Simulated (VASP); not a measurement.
# SrSmBr4 (F-43m) in VASP: single point with PBE

Aim: the single point of SrSmBr4 with PBE.

Everything below comes from runs of VASP 6.6.1. Logs are shortened: lines on timing, memory, paths and dates and some standing lists are left out, and cuts for length are marked.

## (1) The cell of the first run

The structure is cubic, space group F-43m (No. 216). Conventional cell: a = 9.481 Å, b = 9.481 Å, c = 9.481 Å, α = 90.00°, β = 90.00°, γ = 90.00°. Within 5.2 Å of Sr (site symmetry -43m) lie 12 Br at 3.93 Å and 4 Sm at 4.11 Å. Within 5.2 Å of Sm (site symmetry -43m) lie 12 Br at 3.93 Å and 4 Sr at 4.11 Å. Br (site symmetry 3m) has 6 Br at 3.35 Å and 3 Sr at 3.93 Å and 3 Sm at 3.93 Å within 4.4 Å.

The cell was generated, and may not be a known phase.

## (2) Single point, PBE

The input, INCAR:

```
  ALGO = All
  EDIFF = 1E-6
  ENCUT = 690
  GGA = PE
  GGA_COMPAT = F
  ISEARCH = 1
  ISIF = 2
  ISMEAR = 0
  KPAR = 4
  LASPH = T
  LCHARG = F
  LMAXMIX = 6
  LREAL = F
  LWAVE = F
  NBANDS = 36
  NELM = 300
  PREC = Accurate
  SIGMA = 0.1
```

The input, KPOINTS:

```
k-points
0
Gamma
  4 4 4
```

The input, POSCAR:

```
SrSmBr4
1.0
    0.0000000000      4.7403765000      4.7403765000
    4.7403765000      0.0000000000      4.7403765000
    4.7403765000      4.7403765000      0.0000000000
Sr Sm Br
1 1 4
Direct
    0.7500000000      0.7500000000      0.7500000000
    0.0000000000      0.0000000000      0.0000000000
    0.3750000000      0.3750000000      0.8750000000
    0.3750000000      0.8750000000      0.3750000000
    0.8750000000      0.3750000000      0.3750000000
    0.3750000000      0.3750000000      0.3750000000
```

Potentials or basis: VASP PAW PBE potentials, release 64 (Sr_sv, Sm, Br).

Started as:

```sh
$ cat potpaw_PBE.64/Sr_sv/POTCAR potpaw_PBE.64/Sm/POTCAR potpaw_PBE.64/Br/POTCAR > POTCAR
$ mpirun -np 4 vasp_std > vasp.out
```

OUTCAR:

```text
EDIFF = 1E-6
   ENCUT = 690
   GGA = PE
   ISIF = 2
   ISMEAR = 0
   LASPH = T
   LREAL = F
   NELM = 300
   PREC = Accurate

 ion  position               nearest neighbor table
   1  0.750  0.750  0.750-   3 3.93   4 3.93   6 3.93   3 3.93   5 3.93   6 3.93   4 3.93   5 3.93
                             6 3.93   3 3.93   4 3.93   5 3.93   2 4.11   2 4.11   2 4.11   2 4.11
   2  0.000  0.000  0.000-   1 4.11   1 4.11   1 4.11   1 4.11
   3  0.375  0.375  0.875-   1 3.93   1 3.93   1 3.93
   4  0.375  0.875  0.375-   1 3.93   1 3.93   1 3.93
   5  0.875  0.375  0.375-   1 3.93   1 3.93   1 3.93
   6  0.375  0.375  0.375-   1 3.93   1 3.93   1 3.93

  LATTYP: Found a face centered cubic cell.
 ALAT       =     9.4807530000

  Lattice vectors:

 A1 = (   0.0000000000,   4.7403765000,   4.7403765000)
 A2 = (   4.7403765000,   0.0000000000,   4.7403765000)
 A3 = (   4.7403765000,   4.7403765000,   0.0000000000)

Analysis of symmetry for initial positions (statically):
=====================================================================
 Subroutine PRICEL returns:
 Original cell was already a primitive cell.

 Routine SETGRP: Setting up the symmetry group for a
 face centered cubic supercell.

 Subroutine GETGRP returns: Found 24 space group operations
 (whereof 24 operations were pure point group operations)
 out of a pool of 48 trial point group operations.

The static configuration has the point symmetry T_d .

Analysis of symmetry for dynamics (positions and initial velocities):
=====================================================================
 Subroutine PRICEL returns:
 Original cell was already a primitive cell.

 Routine SETGRP: Setting up the symmetry group for a
 face centered cubic supercell.

 Subroutine GETGRP returns: Found 24 space group operations
 (whereof 24 operations were pure point group operations)
 out of a pool of 48 trial point group operations.

The dynamic configuration has the point symmetry T_d .

 Subroutine INISYM returns: Found 24 space group operations
 (whereof 24 operations are pure point group operations),
 and found     1 'primitive' translations

----------------------------------------------------------------------------------------

                                     Primitive cell

  volume of cell :     213.0436

  direct lattice vectors                    reciprocal lattice vectors
     0.000000000  4.740376500  4.740376500    -0.105476854  0.105476854  0.105476854
     4.740376500  0.000000000  4.740376500     0.105476854 -0.105476854  0.105476854
     4.740376500  4.740376500  0.000000000     0.105476854  0.105476854 -0.105476854

  length of vectors
     6.703904737  6.703904737  6.703904737     0.182691270  0.182691270  0.182691270

  position of ions in fractional coordinates (direct lattice)
     0.750000000  0.750000000  0.750000000
     0.000000000  0.000000000  0.000000000
     0.375000000  0.375000000  0.875000000
     0.375000000  0.875000000  0.375000000
     0.875000000  0.375000000  0.375000000
     0.375000000  0.375000000  0.375000000

  ion indices of the primitive-cell ions
   primitive index   ion index
                 1           1
                 2           2
                 3           3
                 4           4
                 5           5
                 6           6

----------------------------------------------------------------------------------------

 KPOINTS: k-points

Automatic generation of k-mesh.
 Grid dimensions read from file:
 generate k-points for:    4    4    4

 Generating k-lattice:

  Cartesian coordinates                     Fractional coordinates (reciprocal lattice)
    -0.026369214  0.026369214  0.026369214     0.250000000  0.000000000  0.000000000
     0.026369214 -0.026369214  0.026369214     0.000000000  0.250000000  0.000000000
     0.026369214  0.026369214 -0.026369214     0.000000000  0.000000000  0.250000000

  Length of vectors
     0.045672818  0.045672818  0.045672818

  Shift w.r.t. Gamma in fractional coordinates (k-lattice)
     0.000000000  0.000000000  0.000000000

 Subroutine IBZKPT returns following result:
 ===========================================

 Found      8 irreducible k-points:

 Following reciprocal coordinates:
            Coordinates               Weight
  0.000000  0.000000  0.000000      1.000000
  0.250000  0.000000  0.000000      8.000000
  0.500000  0.000000  0.000000      4.000000
  0.250000  0.250000  0.000000      6.000000
  0.500000  0.250000  0.000000     24.000000
 -0.250000  0.250000  0.000000     12.000000
  0.500000  0.500000  0.000000      3.000000
 -0.250000  0.500000  0.250000      6.000000
   k-points           NKPTS =      8   k-points in BZ     NKDIM =      8   number of bands    NBANDS=     36
   number of dos      NEDOS =    301   number of ions     NIONS =      6
   total plane-waves  NPLWV = 216000
   dimension x,y,z NGX =    60 NGY =   60 NGZ =   60
   dimension x,y,z NGXF=   120 NGYF=  120 NGZF=  120
   ions per type =               1   1   4
   NGX,Y,Z   is equivalent  to a cutoff of  14.88, 14.88, 14.88 a.u.
   NGXF,Y,Z  is equivalent  to a cutoff of  29.76, 29.76, 29.76 a.u.
 SYSTEM =  unknown system
   PREC   = accura    normal or accurate (medium, high low for compatibility)
   ISTART =      0    job   : 0-new  1-cont  2-samecut
   ICHARG =      2    charge: 1-file 2-atom 10-const
   ISPIN  =      1    spin polarized calculation?
   LNONCOLLINEAR =      F non collinear calculations
   LSORBIT =      F    spin-orbit coupling
   LASPH  =      T    aspherical Exc in radial PAW
   ENCUT  =  690.0 eV  50.71 Ry    7.12 a.u.  14.36 14.36 14.36*2*pi/ulx,y,z
   NELM   =    300;   NELMIN=  2; NELMDL= -5     # of ELM steps
   EDIFF  = 0.1E-05   stopping-criterion for ELM
   LREAL  =      F    real-space projection
   EDIFFG = 0.1E-04   stopping-criterion for IOM
   NSW    =      0    number of steps for IOM
   IBRION =     -1    ionic relax: 0-MD 1-quasi-New 2-CG
   NFREE  =      0    steps in history (QN), initial steepest desc. (CG)
   ISIF   =      2    stress and relaxation
   ISYM   =      2    0-nonsym 1-usesym 2-fastsym
   POTIM  = 0.5000    time-step for ionic-motion
   TEBEG  =    0.0;   TEEND  =   0.0 temperature during run
   PSTRESS=    0.0 pullay stress
   NELECT =      54.0000    total number of electrons
   NUPDOWN=      -1.0000    fix difference up-down
   EMIN   =  10.00;   EMAX   =-10.00  energy-range for DOS
   EFERMI =   0.00;   METHOD = LEGACY
   ISMEAR =     0;   SIGMA  =   0.10  broadening in eV -4-tet -1-fermi 0-gaus
   EFERMI_NEDOS =   21; number of points for ismear=-14 and -15
   IALGO  =     58    algorithm
   IMIX   =      4    mixing-type and parameters
     AMIX     =   0.40;   BMIX     =  1.00
     AMIX_MAG =   1.60;   BMIX_MAG =  1.00
  volume/ion in A,a.u.               =      35.51       239.61
  Fermi-wavevector in a.u.,A,eV,Ry     =   1.036056  1.957862 14.604659  1.073412
  Thomas-Fermi vector in A             =   2.170429
   LORBIT       =      0    0 simple, 1 ext, 2 COOP (PROOUT), +10 PAW based schemes
   GGA     = PE    functional components
   LHFCALC =     F    Hartree Fock is set to
   AEXX    =    0.0000 exact exchange contribution
   IVDW    =     0    specifies the selected vdW correction
   LEPSILON=     F    determine dielectric tensor
   LRPA    =     F    only Hartree local field effects (RPA)
 non-spin polarized calculation
 Gauss-broadening in eV      SIGMA  =   0.10
  energy-cutoff  :      690.00
  volume of cell :      213.04
 maximum number of plane-waves:      8836
 NGX is ok and might be reduce to    60

 number of electron      53.9999994 magnetization

 Free energy of the ion-electron system (eV)
  ---------------------------------------------------
  ext. energy  EPLUGINS =         0.00000000
  ---------------------------------------------------
  free energy    TOTEN  =       -16.40211103 eV

  energy without entropy =      -16.23748014  energy(sigma->0) =      -16.31979558

 E-fermi :   2.2122     XC(G=0):  -8.2906

 val. band max:        2.2004424352   @ k =   0.2500   0.0000   0.0000
 cond. band min:       2.2578879377   @ k =   0.0000   0.0000   0.0000
 fundamental gap:      0.0574455025
 Fermi energy:         2.2121838314

 k-point     1 :       0.0000    0.0000    0.0000
  band No.  band energies     occupation
      1     -38.3931      2.00000
      2     -35.6433      2.00000
      3     -18.2673      2.00000
      4     -18.2672      2.00000
      5     -18.2672      2.00000
      6     -17.5401      2.00000
[... 28 lines left out ...]
     35       3.1063      0.00000
     36       4.5660      0.00000

 k-point     2 :       0.2500    0.0000    0.0000
  band No.  band energies     occupation
      1     -38.3930      2.00000
      2     -35.6433      2.00000
      3     -18.2679      2.00000
      4     -18.2677      2.00000
      5     -18.2677      2.00000
      6     -17.5413      2.00000
[... 28 lines left out ...]
     35       3.2862      0.00000
     36       4.3830      0.00000

 k-point     3 :       0.5000    0.0000    0.0000
  band No.  band energies     occupation
      1     -38.3930      2.00000
      2     -35.6433      2.00000
      3     -18.2687      2.00000
      4     -18.2681      2.00000
      5     -18.2681      2.00000
      6     -17.5423      2.00000
[... 28 lines left out ...]
     35       3.5881      0.00000
     36       4.0306      0.00000

 k-point     4 :       0.2500    0.2500    0.0000
  band No.  band energies     occupation
      1     -38.3930      2.00000
      2     -35.6433      2.00000
      3     -18.2684      2.00000
      4     -18.2684      2.00000
      5     -18.2671      2.00000
      6     -17.5420      2.00000
[... 28 lines left out ...]
     35       3.2272      0.00000
     36       4.4142      0.00000

 k-point     5 :       0.5000    0.2500    0.0000
  band No.  band energies     occupation
      1     -38.3930      2.00000
      2     -35.6433      2.00000
      3     -18.2700      2.00000
      4     -18.2688      2.00000
      5     -18.2666      2.00000
      6     -17.5428      2.00000
[... 28 lines left out ...]
     35       3.3222      0.00000
     36       4.0202      0.00000

 k-point     6 :      -0.2500    0.2500    0.0000
  band No.  band energies     occupation
      1     -38.3930      2.00000
      2     -35.6433      2.00000
      3     -18.2699      2.00000
      4     -18.2681      2.00000
      5     -18.2669      2.00000
      6     -17.5422      2.00000
[... 28 lines left out ...]
     35       3.4655      0.00000
     36       4.1498      0.00000

 k-point     7 :       0.5000    0.5000    0.0000
  band No.  band energies     occupation
      1     -38.3930      2.00000
      2     -35.6433      2.00000
      3     -18.2695      2.00000
      4     -18.2695      2.00000
      5     -18.2669      2.00000
      6     -17.5439      2.00000
[... 28 lines left out ...]
     35       3.4876      0.00000
     36       3.5707      0.00000

 k-point     8 :      -0.2500    0.5000    0.2500
  band No.  band energies     occupation
      1     -38.3930      2.00000
      2     -35.6433      2.00000
      3     -18.2703      2.00000
      4     -18.2695      2.00000
      5     -18.2661      2.00000
      6     -17.5430      2.00000
[... 28 lines left out ...]
     35       3.2884      0.00000
     36       3.7563      0.00000

------------------------ aborting loop because EDIFF is reached ----------------------------------------

  FORCE on cell =-STRESS in cart. coord.  units (eV):
  Direction    XX          YY          ZZ          XY          YZ          ZX
  --------------------------------------------------------------------------------------
  -------------------------------------------------------------------------------------
  Total       -1.9556542     -1.9556542     -1.9556542      0.0000000      0.0000000     -0.0000000
  in kB      -14.7073402    -14.7073402    -14.7073402      0.0000000      0.0000000     -0.0000000
  external PRESSURE =     -14.7073402 kB  Pullay stress =       0.0000000 kB

 VOLUME and BASIS-vectors are now :
 -----------------------------------------------------------------------------
  energy-cutoff  :      690.00
  volume of cell :      213.04
      direct lattice vectors                 reciprocal lattice vectors
     0.000000000  4.740376500  4.740376500    -0.105476854  0.105476854  0.105476854
     4.740376500  0.000000000  4.740376500     0.105476854 -0.105476854  0.105476854
     4.740376500  4.740376500  0.000000000     0.105476854  0.105476854 -0.105476854

 POSITION                                       TOTAL-FORCE (eV/Angst)
 -----------------------------------------------------------------------------------
      7.11056      7.11056      7.11056         0.000000      0.000000      0.000000
      0.00000      0.00000      0.00000         0.000000      0.000000      0.000000
      5.92547      5.92547      3.55528        -0.003940     -0.003940      0.003940
      5.92547      3.55528      5.92547        -0.003940      0.003940     -0.003940
      3.55528      5.92547      5.92547         0.003940     -0.003940     -0.003940
      3.55528      3.55528      3.55528         0.003940      0.003940      0.003940
 -----------------------------------------------------------------------------------
    total drift:                                0.000000      0.000000      0.000000

  FREE ENERGIE OF THE ION-ELECTRON SYSTEM (eV)
  ---------------------------------------------------
  free  energy   TOTEN  =       -16.4021110279 eV

  energy  without entropy=      -16.2374794202  energy(sigma->0) =      -16.31979522
```

Run time: 9.6 min. Hardware: 4 MPI ranks of Intel Xeon Platinum 8375C at 2.90GHz (Ice Lake), shared host; peak memory 0.65 GiB.

Results:

| Property | Result |
| --- | --- |
| Free energy | -16.4021 eV |
| Pressure | -1.5 GPa |
| Band gap on the k mesh | zero (bands 27 and 28 overlap by 0.08 eV) |

Caveat: spin-orbit coupling is left out, which moves the levels of the heavy elements; the run has no spin polarisation; semilocal functionals describe open f shells poorly, which spoils levels, moments and volumes. Spin polarisation is off, so any magnetic state and its effect on volume and gap are missing.

The gap in the log of VASP goes by the Fermi energy; the results here count the filled bands.